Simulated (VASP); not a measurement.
# Rb2ZrH4 (P6/mmm) in VASP: a series of runs, part 2 of 2

VASP 6.6.1. The steps go on from the part before.

### 3 Relaxation of cell and atoms, PBE

This run uses another cell than the first one, of 22.97 Å³/atom.

File INCAR:

```
  ALGO = Normal
  EDIFF = 1E-7
  EDIFFG = -0.08
  ENCUT = 500
  GGA = PE
  GGA_COMPAT = F
  IBRION = 2
  ISIF = 3
  ISMEAR = 0
  LASPH = T
  LCHARG = F
  LREAL = F
  LWAVE = F
  NELM = 120
  NELMIN = 4
  NSW = 36
  PREC = Accurate
  SIGMA = 0.15
```

File KPOINTS:

```
k-points
0
Gamma
  3 3 2
```

File POSCAR:

```
Rb2ZrH4
1.0
    5.8572449400      0.0000000000      0.0000000000
   -2.9286224700      5.0725229200      0.0000000000
    0.0000000000      0.0000000000      5.4114859500
Rb Zr H
2 1 4
Direct
    0.3333333300      0.6666666700      0.0000000000
    0.6666666700      0.3333333300      0.0000000000
    0.0000000000      0.0000000000      0.0000000000
    0.3333333300      0.6666666700      0.6337175700
    0.3333333300      0.6666666700      0.3662824300
    0.6666666700      0.3333333300      0.3662824300
    0.6666666700      0.3333333300      0.6337175700
```

Potentials or basis: VASP PAW PBE potentials, release 64 (Rb_sv, Zr_sv, H).

Run with:

```
$ cat potpaw_PBE.64/Rb_sv/POTCAR potpaw_PBE.64/Zr_sv/POTCAR potpaw_PBE.64/H/POTCAR > POTCAR
$ mpirun -np 1 vasp_std > vasp.out
```

OUTCAR:

```text
EDIFF = 1E-7
   EDIFFG = -0.08
   ENCUT = 500
   GGA = PE
   IBRION = 2
   ISIF = 3
   ISMEAR = 0
   LASPH = T
   LREAL = F
   NELM = 120
   NELMIN = 4
   NSW = 36
   PREC = Accurate

 ion  position               nearest neighbor table
   1  0.333  0.667  0.000-   4 1.98   5 1.98   3 3.38   2 3.38   2 3.38   3 3.38   3 3.38   2 3.38

   2  0.667  0.333  0.000-   6 1.98   7 1.98   3 3.38   1 3.38   1 3.38   3 3.38   3 3.38   1 3.38

   3  0.000  0.000  0.000-   1 3.38   2 3.38   2 3.38   1 3.38   2 3.38   1 3.38
   4  0.333  0.667  0.634-   1 1.98
   5  0.333  0.667  0.366-   1 1.98
   6  0.667  0.333  0.366-   2 1.98
   7  0.667  0.333  0.634-   2 1.98

  LATTYP: Found a hexagonal cell.
 ALAT       =     5.8572449400
 C/A-ratio  =     0.9238961330

  Lattice vectors:

 A1 = (   5.8572449400,   0.0000000000,   0.0000000000)
 A2 = (  -2.9286224700,   5.0725229200,   0.0000000000)
 A3 = (   0.0000000000,   0.0000000000,   5.4114859500)

Analysis of symmetry for initial positions (statically):
=====================================================================
 Subroutine PRICEL returns:
 Original cell was already a primitive cell.

 Routine SETGRP: Setting up the symmetry group for a
 hexagonal supercell.

 Subroutine GETGRP returns: Found 24 space group operations
 (whereof 24 operations were pure point group operations)
 out of a pool of 24 trial point group operations.

The static configuration has the point symmetry D_6h.

Analysis of symmetry for dynamics (positions and initial velocities):
=====================================================================
 Subroutine PRICEL returns:
 Original cell was already a primitive cell.

 Routine SETGRP: Setting up the symmetry group for a
 hexagonal supercell.

 Subroutine GETGRP returns: Found 24 space group operations
 (whereof 24 operations were pure point group operations)
 out of a pool of 24 trial point group operations.

The dynamic configuration has the point symmetry D_6h.

 Subroutine INISYM returns: Found 24 space group operations
 (whereof 24 operations are pure point group operations),
[... 111 lines left out ...]
   LORBIT       =      0    0 simple, 1 ext, 2 COOP (PROOUT), +10 PAW based schemes
   GGA     = PE    functional components
   LHFCALC =     F    Hartree Fock is set to
   AEXX    =    0.0000 exact exchange contribution
   IVDW    =     0    specifies the selected vdW correction
   LEPSILON=     F    determine dielectric tensor
   LRPA    =     F    only Hartree local field effects (RPA)
 conjugate gradient relaxation of ions
 non-spin polarized calculation
 Gauss-broadening in eV      SIGMA  =   0.15
  energy-cutoff  :      500.00
  volume of cell :      160.78
 maximum number of plane-waves:      4111
 NGX is ok and might be reduce to    48

--------------------------------------- Ionic step        1  -------------------------------------------

 number of electron      34.0000000 magnetization

 Free energy of the ion-electron system (eV)
  ---------------------------------------------------
  ext. energy  EPLUGINS =         0.00000000
  ---------------------------------------------------
  free energy    TOTEN  =       -10.95821714 eV

  energy without entropy =      -10.80544403  energy(sigma->0) =      -10.88183058

------------------------ aborting loop because EDIFF is reached ----------------------------------------

  FORCE on cell =-STRESS in cart. coord.  units (eV):
  Direction    XX          YY          ZZ          XY          YZ          ZX
  --------------------------------------------------------------------------------------
  -------------------------------------------------------------------------------------
  Total        6.6876792      6.6876793      6.7911434      0.0000000      0.0000000      0.0000000
  in kB       66.6426224     66.6426226     67.6736412      0.0000000      0.0000000      0.0000000
  external PRESSURE =      66.9862954 kB  Pullay stress =       0.0000000 kB
[... 104 lines left out ...]
  FREE ENERGIE OF THE ION-ELECTRON SYSTEM (eV)
  ---------------------------------------------------
  free  energy   TOTEN  =       598.9480162417 eV

  energy  without entropy=      599.1389981975  energy(sigma->0) =      599.04350722

[... ionic steps 4 to 16 ...]

--------------------------------------- Ionic step       17  -------------------------------------------

 number of electron      34.0000000 magnetization

------------------------ aborting loop because EDIFF is reached ----------------------------------------
[... 77 lines left out ...]
--------------------------------------- Ionic step       19  -------------------------------------------

 number of electron      33.9999997 magnetization

 Free energy of the ion-electron system (eV)
  ---------------------------------------------------
  ext. energy  EPLUGINS =         0.00000000
  ---------------------------------------------------
  free energy    TOTEN  =       -17.72130434 eV

  energy without entropy =      -17.49364976  energy(sigma->0) =      -17.60747705

 E-fermi :   0.2524     XC(G=0):  -5.6167

 val. band max:        0.2191684816   @ k =   0.0000   0.0000   0.0000
 cond. band min:       0.2550879581   @ k =   0.3333   0.0000   0.5000
 fundamental gap:      0.0359194766
 Fermi energy:         0.2523924954

 k-point     1 :       0.0000    0.0000    0.0000
  band No.  band energies     occupation
      1     -49.8593      2.00000
      2     -28.3627      2.00000
      3     -28.3322      2.00000
      4     -28.0547      2.00000
      5     -27.7708      2.00000
      6     -27.7708      2.00000
[... 167 lines left out ...]
  FREE ENERGIE OF THE ION-ELECTRON SYSTEM (eV)
  ---------------------------------------------------
  free  energy   TOTEN  =       -17.7213043357 eV

  energy  without entropy=      -17.4936497557  energy(sigma->0) =      -17.60747705

 reached required accuracy - stopping structural energy minimisation
```

Wall time 14 min (1 thread of Intel Xeon (Emerald Rapids), shared host); peak memory 0.31 GiB.

What came out:

* Free energy: -17.7213 eV
* Relaxed volume: 40.81 Å³/atom
* Relaxed cell: a = 7.093 Å, b = 7.093 Å, c = 6.556 Å, α = 90.00°, β = 90.00°, γ = 120.00°
* Space group after relaxing (to 0.1 Å): P6/mmm (No. 191)
* Pressure after relaxing: 0.0 GPa
* Largest force after relaxing: 0.039 eV/Å
* Band gap on the k mesh: zero (bands 17 and 18 overlap by 0.17 eV)

Forces on the atoms (eV/Å):
```
Rb   0.000  0.000  0.000
Rb   0.000  0.000  0.000
Zr   0.000  0.000  0.000
H    0.000  0.000 -0.039
H    0.000  0.000  0.039
H    0.000  0.000  0.039
H    0.000  0.000 -0.039
```

Final structure:
```
CELL_PARAMETERS angstrom
7.09338 0.00000 0.00000
-3.54669 6.14305 0.00000
0.00000 0.00000 6.55590
ATOMIC_POSITIONS crystal
Rb 0.33333 0.66667 0.00000
Rb 0.66667 0.33333 0.00000
Zr 0.00000 0.00000 0.00000
H 0.33333 0.66667 0.55741
H 0.33333 0.66667 0.44259
H 0.66667 0.33333 0.44259
H 0.66667 0.33333 0.55741
```

Levels at points of the mesh, in eV from the Fermi level:
| k point | band 13 | band 14 | band 15 | band 16 | band 17 | band 18 | band 19 | band 20 |
| --- | --- | --- | --- | --- | --- | --- | --- | --- |
| (0.00, 0.00, 0.00) | -8.48 | -8.31 | -2.21 | -0.03 | 0.18 | 0.18 | 0.20 | 0.20 |
| (0.00, 0.00, 0.50) | -8.36 | -8.20 | -2.19 | 0.10 | 0.10 | 0.21 | 0.21 | 0.24 |

Caveat: the k points lie up to 0.48 Å⁻¹ apart in the final cell; the volume moved by over 15 % at a fixed basis, so the end points are rough; the highest band is partly filled, so the run has too few bands; the relaxation stopped at a loose force limit of 0.08 eV/Å, so its end isn't a converged minimum.

The gap in the log of VASP goes by the Fermi energy; the results here count the filled bands.